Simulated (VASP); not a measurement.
# Sr (Im-3m) in VASP: a series of runs, part 2 of 2

VASP 6.6.1.

### 3 Relaxation of cell and atoms, PBEsol, target pressure 0.28 GPa, at which the enthalpy is minimised

INCAR reads:

```
SYSTEM = Sr
ALGO = Normal ; EDIFF = 1E-7
EDIFFG = -0.005 ; ENCUT = 600
GGA = PS ; IBRION = 2
ISIF = 3 ; ISMEAR = -1
LASPH = .True. ; LCHARG = .False.
LREAL = .False. ; LWAVE = .False.
NELM = 100 ; NSW = 32
PREC = Accurate ; PSTRESS = 2.8000000000000003
SIGMA = 0.05
```

KPOINTS reads:

```
k-points
0
Gamma
  12 12 12
  0 0 0
```

POSCAR reads:

```
Sr
1.0
   -2.3186753838      2.3186753838      2.3186753838
    2.3186753838     -2.3186753838      2.3186753838
    2.3186753838      2.3186753838     -2.3186753838
Sr
1
Direct
    0.0000000000      0.0000000000      0.0000000000
```

Potentials or basis: VASP PAW PBE potentials, release 64 (Sr_sv).

The run is started by

```bash
> cat potpaw_PBE.64/Sr_sv/POTCAR > POTCAR
> mpirun -np 1 vasp_std > vasp.out
```

OUTCAR:

```text
SYSTEM = Sr
   EDIFF = 1E-7
   EDIFFG = -0.005
   ENCUT = 600
   GGA = PS
   IBRION = 2
   ISIF = 3
   ISMEAR = -1
   LASPH = .True.
   LREAL = .False.
   NELM = 100
   NSW = 32
   PREC = Accurate
   PSTRESS = 2.8000000000000003

 ion  position               nearest neighbor table
   1  0.000  0.000  0.000-

  LATTYP: Found a body centered cubic cell.
 ALAT       =     4.6373507676

  Lattice vectors:

 A1 = (  -2.3186753838,   2.3186753838,   2.3186753838)
 A2 = (   2.3186753838,  -2.3186753838,   2.3186753838)
 A3 = (   2.3186753838,   2.3186753838,  -2.3186753838)

Analysis of symmetry for initial positions (statically):
=====================================================================
 Subroutine PRICEL returns:
 Original cell was already a primitive cell.

 Routine SETGRP: Setting up the symmetry group for a
 body centered cubic supercell.

 Subroutine GETGRP returns: Found 48 space group operations
 (whereof 48 operations were pure point group operations)
 out of a pool of 48 trial point group operations.

The static configuration has the point symmetry O_h .

Analysis of symmetry for dynamics (positions and initial velocities):
=====================================================================
 Subroutine PRICEL returns:
 Original cell was already a primitive cell.

 Routine SETGRP: Setting up the symmetry group for a
 body centered cubic supercell.

 Subroutine GETGRP returns: Found 48 space group operations
 (whereof 48 operations were pure point group operations)
 out of a pool of 48 trial point group operations.

The dynamic configuration has the point symmetry O_h .

 Subroutine INISYM returns: Found 48 space group operations
 (whereof 48 operations are pure point group operations),
 and found     1 'primitive' translations

----------------------------------------------------------------------------------------

                                     Primitive cell

  volume of cell :      49.8632

  direct lattice vectors                    reciprocal lattice vectors
    -2.318675384  2.318675384  2.318675384     0.000000000  0.215640362  0.215640362
     2.318675384 -2.318675384  2.318675384     0.215640362  0.000000000  0.215640362
     2.318675384  2.318675384 -2.318675384     0.215640362  0.215640362  0.000000000

  length of vectors
     4.016063571  4.016063571  4.016063571     0.304961525  0.304961525  0.304961525

  position of ions in fractional coordinates (direct lattice)
     0.000000000  0.000000000  0.000000000

  ion indices of the primitive-cell ions
   primitive index   ion index
                 1           1

----------------------------------------------------------------------------------------

 KPOINTS: k-points

Automatic generation of k-mesh.
 Grid dimensions read from file:
[... 100 lines left out ...]
 maximum number of plane-waves:      1686
   NGX = 15   NGY = 15   NGZ = 15

--------------------------------------- Ionic step        1  -------------------------------------------

 number of electron      10.0000000 magnetization

 Free energy of the ion-electron system (eV)
  ---------------------------------------------------
  ext. energy  EPLUGINS =         0.00000000
  ---------------------------------------------------
  free energy    TOTEN  =        -1.84023783 eV

  energy without entropy =       -1.83150329  energy(sigma->0) =       -1.83587056

------------------------ aborting loop because EDIFF is reached ----------------------------------------

  FORCE on cell =-STRESS in cart. coord.  units (eV):
  Direction    XX          YY          ZZ          XY          YZ          ZX
  --------------------------------------------------------------------------------------
  -------------------------------------------------------------------------------------
  Total        0.0931208      0.0931208      0.0931208      0.0000000     -0.0000000      0.0000000
  in kB        2.9921092      2.9921092      2.9921092      0.0000000     -0.0000000      0.0000000
  external PRESSURE =       0.1921092 kB  Pullay stress =       2.8000000 kB

 VOLUME and BASIS-vectors are now :
 -----------------------------------------------------------------------------
  energy-cutoff  :      600.00
  volume of cell :       49.86
      direct lattice vectors                 reciprocal lattice vectors
    -2.318675384  2.318675384  2.318675384     0.000000000  0.215640362  0.215640362
     2.318675384 -2.318675384  2.318675384     0.215640362  0.000000000  0.215640362
     2.318675384  2.318675384 -2.318675384     0.215640362  0.215640362  0.000000000

 POSITION                                       TOTAL-FORCE (eV/Angst)
 -----------------------------------------------------------------------------------
      0.00000      0.00000      0.00000        -0.000000     -0.000000      0.000000
 -----------------------------------------------------------------------------------
    total drift:                                0.000000      0.000000      0.000000

  FREE ENERGIE OF THE ION-ELECTRON SYSTEM (eV)
  ---------------------------------------------------
  free  energy   TOTEN  =        -1.8402378319 eV

  energy  without entropy=       -1.8315032912  energy(sigma->0) =       -1.83587056

  enthalpy is  TOTEN    =        -1.7530958778 eV   P V=        0.0871419541

--------------------------------------- Ionic step        2  -------------------------------------------

 number of electron      10.0000000 magnetization

 Free energy of the ion-electron system (eV)
  ---------------------------------------------------
  ext. energy  EPLUGINS =         0.00000000
  ---------------------------------------------------
  free energy    TOTEN  =        -1.84031678 eV

  energy without entropy =       -1.83156941  energy(sigma->0) =       -1.83594310

 E-fermi :   1.8191     XC(G=0):  -7.7370

 val. band max:        1.7952938014   @ k =   0.3333   0.2500   0.0833
 cond. band min:       1.8207658810   @ k =  -0.4167  -0.4167   0.2500
 fundamental gap:      0.0254720796
 Fermi energy:         1.8191498001

 k-point     1 :       0.0000    0.0000    0.0000
  band No.  band energies     occupation
      1     -34.5110      2.00000
      2     -16.3885      2.00000
      3     -16.3885      2.00000
      4     -16.3885      2.00000
      5      -1.9661      2.00000
      6       4.3077      0.00000
      7       4.3077      0.00000
      8       4.3077      0.00000
      9       5.7694      0.00000
[... 265 lines left out ...]
 k-point    24 :       0.4167    0.0833    0.0833
  band No.  band energies     occupation
      1     -34.4863      2.00000
      2     -16.6514      2.00000
      3     -16.4926      2.00000
      4     -16.4076      2.00000
      5       1.0219      2.00000
      6       2.1820      0.00141
      7       2.8349      0.00000
      8       5.7301      0.00000
      9       6.3547      0.00000

 [... further k-points ...]

------------------------ aborting loop because EDIFF is reached ----------------------------------------

  FORCE on cell =-STRESS in cart. coord.  units (eV):
  Direction    XX          YY          ZZ          XY          YZ          ZX
  --------------------------------------------------------------------------------------
  -------------------------------------------------------------------------------------
  Total        0.0896722      0.0896722      0.0896722      0.0000000      0.0000000      0.0000000
  in kB        2.8788088      2.8788088      2.8788088      0.0000000      0.0000000      0.0000000
  external PRESSURE =       0.0788088 kB  Pullay stress =       2.8000000 kB

 VOLUME and BASIS-vectors are now :
 -----------------------------------------------------------------------------
  energy-cutoff  :      600.00
  volume of cell :       49.91
      direct lattice vectors                 reciprocal lattice vectors
    -2.319344172  2.319344172  2.319344172     0.000000000  0.215578182  0.215578182
     2.319344172 -2.319344172  2.319344172     0.215578182  0.000000000  0.215578182
     2.319344172  2.319344172 -2.319344172     0.215578182  0.215578182  0.000000000

 POSITION                                       TOTAL-FORCE (eV/Angst)
 -----------------------------------------------------------------------------------
      0.00000      4.63869      0.00000        -0.000000      0.000000     -0.000000
 -----------------------------------------------------------------------------------
    total drift:                               -0.000000     -0.000000      0.000000

  FREE ENERGIE OF THE ION-ELECTRON SYSTEM (eV)
  ---------------------------------------------------
  free  energy   TOTEN  =        -1.8403167806 eV

  energy  without entropy=       -1.8315694146  energy(sigma->0) =       -1.83594310

  enthalpy is  TOTEN    =        -1.7530994003 eV   P V=        0.0872173803

 reached required accuracy - stopping structural energy minimisation
```

OSZICAR:

```text
N       E                     dE             d eps       ncg     rms          rms(c)
DAV:   1     0.398986324398E+02    0.39899E+02   -0.53729E+03  1296   0.109E+03
DAV:   2    -0.164602716918E+00   -0.40063E+02   -0.39736E+02  1447   0.175E+02
DAV:   3    -0.178101980956E+01   -0.16164E+01   -0.16032E+01  1889   0.290E+01
DAV:   4    -0.184311157340E+01   -0.62092E-01   -0.62037E-01  1822   0.485E+00
[... 13 lines left out ...]
DAV:   3    -0.184031596363E+01    0.12328E-04   -0.62761E-05  1946   0.501E-02    0.195E-02
DAV:   4    -0.184031698295E+01   -0.10193E-05   -0.11655E-06  1844   0.953E-03    0.110E-02
DAV:   5    -0.184031670471E+01    0.27824E-06   -0.60751E-06  1929   0.147E-02    0.386E-03
DAV:   6    -0.184031685422E+01   -0.14950E-06   -0.45274E-08   994   0.182E-03    0.190E-03
DAV:   7    -0.184031678063E+01    0.73584E-07   -0.38584E-08   783   0.176E-03
   2 F= -.17530994E+01 E0= -.17487257E+01  d E =-.352256E-05
```

CONTCAR:

```text
Sr
   1.00000000000000
    -2.3193441717925034    2.3193441717925034    2.3193441717925034
     2.3193441717925034   -2.3193441717925034    2.3193441717925034
     2.3193441717925034    2.3193441717925034   -2.3193441717925034
  Sr
     1
Direct
     1.0000000000000000    0.0000000000000000    1.0000000000000000

  0.00000000E+00  0.00000000E+00  0.00000000E+00
```

Run time: 36 s. Hardware: 1 thread of Intel Xeon Platinum 8259CL at 2.50GHz (Skylake/Cascade Lake), shared host; peak memory 0.21 GiB.

Results:

- Free energy: -1.8403 eV
- Relaxed volume: 49.91 Å³/atom
- Relaxed cell: a = 4.017 Å, b = 4.017 Å, c = 4.017 Å, α = 109.47°, β = 109.47°, γ = 109.47°
- Space group after relaxing (to 0.1 Å): Im-3m (No. 229)
- Energy change on relaxing (the run minimises the enthalpy): -0.1 meV/atom
- Ionic steps: 2
- Pressure after relaxing: 0.3 GPa
- Band gap on the k mesh: zero (bands 5 and 6 overlap by 0.64 eV)

Final structure:
```
Sr
1.0
    -2.31934    2.31934    2.31934
     2.31934   -2.31934    2.31934
     2.31934    2.31934   -2.31934
Sr
1
Direct
  0.00000 0.00000 0.00000
```

Caveat: the cell is relaxed towards a set pressure, so the run minimises the enthalpy, not the energy; the PAW data sets were made with another functional, which shifts forces and pressure a little.

### 4 Single point, PBEsol

INCAR reads:

```
PREC     = Accurate       # precision mode
ENCUT    = 520            # plane-wave cutoff, eV
EDIFF    = 1E-7           # SCF threshold, eV
ISMEAR   = -1             # smearing method
SIGMA    = 0.05           # smearing width, eV
LREAL    = F              # projectors in reciprocal space
LASPH    = T              # aspherical terms in the spheres
NELM     = 80             # most SCF steps
ALGO     = Normal         # electronic algorithm
ISIF     = 2              # what is computed and relaxed
LWAVE    = F              # write WAVECAR
LCHARG   = F              # write CHGCAR
GGA      = PS             # functional
NBANDS   = 11             # bands
```

KPOINTS reads:

```
regular mesh
0
Gamma
  12 12 12
```

POSCAR is that of step 3.

The run is started by

```bash
> cat potpaw_PBE.64/Sr_sv/POTCAR > POTCAR
> mpirun -np 1 vasp_std > vasp.out
```

Run time: 40 s. Hardware: 1 thread of Oxide Virtual Turin-like, shared host; peak memory 0.16 GiB.

The run converged. Its results:

```
Free energy            : -1.8404 eV
Pressure               : 0.3 GPa
Band gap on the k mesh : zero (bands 5 and 6 overlap by 0.64 eV)
```

Levels at points of the mesh, in eV from the Fermi level:
| k point | band 1 | band 2 | band 3 | band 4 | band 5 | band 6 | band 7 | band 8 | band 9 | band 10 |
| --- | --- | --- | --- | --- | --- | --- | --- | --- | --- | --- |
| (0.00, 0.00, 0.00) | -36.33 | -18.21 | -18.21 | -18.21 | -3.79 | 2.49 | 2.49 | 2.49 | 3.95 | 3.95 |
| (0.50, 0.00, 0.00) | -36.30 | -18.49 | -18.30 | -18.21 | -1.07 | 0.40 | 1.22 | 3.79 | 4.51 | 5.89 |
| (0.50, 0.50, 0.50) | -36.29 | -18.40 | -18.40 | -18.40 | -0.26 | -0.26 | 4.03 | 4.03 | 4.03 | 5.44 |

Caveat: the PAW data sets were made with another functional, which shifts forces and pressure a little.

### 5 Relaxation of cell and atoms, PBEsol, target pressure 0.28 GPa, at which the enthalpy is minimised

INCAR reads:

```
SYSTEM = Sr
ALGO = Normal ; EDIFF = 1E-7
EDIFFG = -0.005 ; ENCUT = 600
GGA = PS ; IBRION = 2
ISIF = 3 ; ISMEAR = -1
LASPH = .True. ; LCHARG = .False.
LREAL = .False. ; LWAVE = .False.
NELM = 100 ; NSW = 32
PREC = Accurate ; PSTRESS = 2.8000000000000003
SIGMA = 0.05
```

KPOINTS reads:

```
k-points
0
Gamma
  12 12 12
  0 0 0
```

POSCAR is that of step 4.

The run is started by

```bash
> cat potpaw_PBE.64/Sr_sv/POTCAR > POTCAR
> mpirun -np 1 vasp_std > vasp.out
```

It took 57 s on 1 thread of Oxide Virtual Turin-like, shared host; peak memory 0.17 GiB.

It converged, with:

```
Free energy                                                : -1.8403 eV
Relaxed volume                                             : 49.91 Å³/atom
Relaxed cell                                               : a = 4.017 Å, b = 4.017 Å, c = 4.017 Å, α = 109.47°, β = 109.47°, γ = 109.47°
Space group after relaxing (to 0.1 Å)                      : Im-3m (No. 229)
Energy change on relaxing (the run minimises the enthalpy) : -0.1 meV/atom
Ionic steps                                                : 2
Pressure after relaxing                                    : 0.3 GPa
Band gap on the k mesh                                     : zero (bands 5 and 6 overlap by 0.64 eV)
```

Final structure:
```yaml
crystal:
  lattice:
    - [-2.31934, 2.31934, 2.31934]
    - [2.31934, -2.31934, 2.31934]
    - [2.31934, 2.31934, -2.31934]
  atoms:
    - { symbol: Sr, position: [0.00000, 0.00000, 0.00000] }
```

Levels at points of the mesh, in eV from the Fermi level:
| k point | band 2 | band 3 | band 4 | band 5 | band 6 | band 7 | band 8 | band 9 |
| --- | --- | --- | --- | --- | --- | --- | --- | --- |
| (0.00, 0.00, 0.00) | -18.21 | -18.21 | -18.21 | -3.79 | 2.49 | 2.49 | 2.49 | 3.95 |
| (0.50, 0.00, 0.00) | -18.49 | -18.30 | -18.21 | -1.07 | 0.40 | 1.21 | 3.79 | 4.51 |
| (0.50, 0.50, 0.50) | -18.41 | -18.41 | -18.41 | -0.25 | -0.25 | 4.03 | 4.03 | 4.03 |

Caveat: the cell is relaxed towards a set pressure, so the run minimises the enthalpy, not the energy; the PAW data sets were made with another functional, which shifts forces and pressure a little.

### 6 Relaxation of cell and atoms, PBEsol, target pressure 0.28 GPa, at which the enthalpy is minimised

This run uses another cell than the first one, of 50.77 Å³/atom.

INCAR reads:

```
ALGO     = Normal         # electronic algorithm
EDIFF    = 1E-7           # SCF threshold, eV
EDIFFG   = -0.005         # ionic threshold
ENCUT    = 600            # plane-wave cutoff, eV
GGA      = PS             # functional
IBRION   = 2              # ionic algorithm
ISIF     = 3              # what is computed and relaxed
ISMEAR   = -1             # smearing method
LASPH    = True           # aspherical terms in the spheres
LCHARG   = False          # write CHGCAR
LREAL    = False          # projectors in reciprocal space
LWAVE    = False          # write WAVECAR
NELM     = 80             # most SCF steps
NSW      = 60             # ionic steps
PREC     = Accurate       # precision mode
PSTRESS  = 2.8000000000000003
SIGMA    = 0.05           # smearing width, eV
```

KPOINTS reads:

```
k-points
0
Gamma
  12 12 12
```

POSCAR reads:

```
Sr
1.0
   -2.3326842031      2.3326842031      2.3326842031
    2.3326842031     -2.3326842031      2.3326842031
    2.3326842031      2.3326842031     -2.3326842031
Sr
1
Direct
    0.0000000000      0.0000000000      0.0000000000
```

Potentials or basis: VASP PAW PBE potentials, release 64 (Sr_sv).

The run is started by

```bash
> cat potpaw_PBE.64/Sr_sv/POTCAR > POTCAR
> mpirun -np 1 vasp_std > vasp.out
```

It took 86 s on 1 thread of Oxide Virtual Turin-like, shared host; peak memory 0.18 GiB.

It converged, with:

| Quantity | Value |
| --- | --- |
| Free energy | -1.8404 eV |
| Relaxed volume | 49.94 Å³/atom |
| Relaxed cell | a = 4.018 Å, b = 4.018 Å, c = 4.018 Å, α = 109.47°, β = 109.47°, γ = 109.47° |
| Space group after relaxing (to 0.1 Å) | Im-3m (No. 229) |
| Energy change on relaxing (the run minimises the enthalpy) | +0.9 meV/atom |
| Ionic steps | 3 |
| Pressure after relaxing | 0.3 GPa |
| Band gap on the k mesh | zero (bands 5 and 6 overlap by 0.64 eV) |

Step by step:
```tsv
step	energy change (eV)	largest force (eV/Å)	pressure (GPa)	volume (Å³)
1	0.0000	0.0000	0.06	50.77
2	0.0004	0.0000	0.19	50.26
3	0.0009	0.0000	0.28	49.94
```

Final structure:
```xyz
1
Lattice="-2.3199 2.3199 2.3199 2.3199 -2.3199 2.3199 2.3199 2.3199 -2.3199" Properties=species:S:1:pos:R:3 pbc="T T T"
Sr    0.0000    0.0000    0.0000
```

Levels at points of the mesh, in eV from the Fermi level:
```
           k point  band 2  band 3  band 4  band 5  band 6  band 7  band 8  band 9
(0.00, 0.00, 0.00)  -18.21  -18.21  -18.21   -3.78    2.49    2.49    2.49    3.95
(0.50, 0.00, 0.00)  -18.49  -18.30  -18.21   -1.07    0.40    1.21    3.79    4.51
(0.50, 0.50, 0.50)  -18.41  -18.41  -18.41   -0.25   -0.25    4.03    4.03    4.03
```

Caveat: the cell is relaxed towards a set pressure, so the run minimises the enthalpy, not the energy; the PAW data sets were made with another functional, which shifts forces and pressure a little.

### 7 Summary

```csv
task,cell,cutoff (eV),gap on the mesh (eV),pressure (GPa)
single point,"a = 4.016 Å, angles 109.5°, 1 atom",520,none,0.3
relaxation of cell and atoms,"relaxed to 0.28 GPa from a = 4.016 Å, angles 109.5°, 1 atom",600,none,0.3
relaxation of cell and atoms,"relaxed to 0.28 GPa from a = 4.040 Å, angles 109.5°, 1 atom",600,none,0.3
```

Alike in all rows: level PBEsol; potentials or basis VASP PAW PBE potentials, release 64 (Sr_sv); no spin polarisation; k mesh 12 × 12 × 12; smearing fermi-dirac 0.05 eV.

Caveats: the PAW data sets were made with another functional, which shifts forces and pressure a little; the cell is relaxed towards a set pressure, so the run minimises the enthalpy, not the energy (at least some runs).

Total energies depend on the potentials used, so only differences within one code and one set of settings carry meaning.

The gap in the log of VASP goes by the Fermi energy; the results here count the filled bands.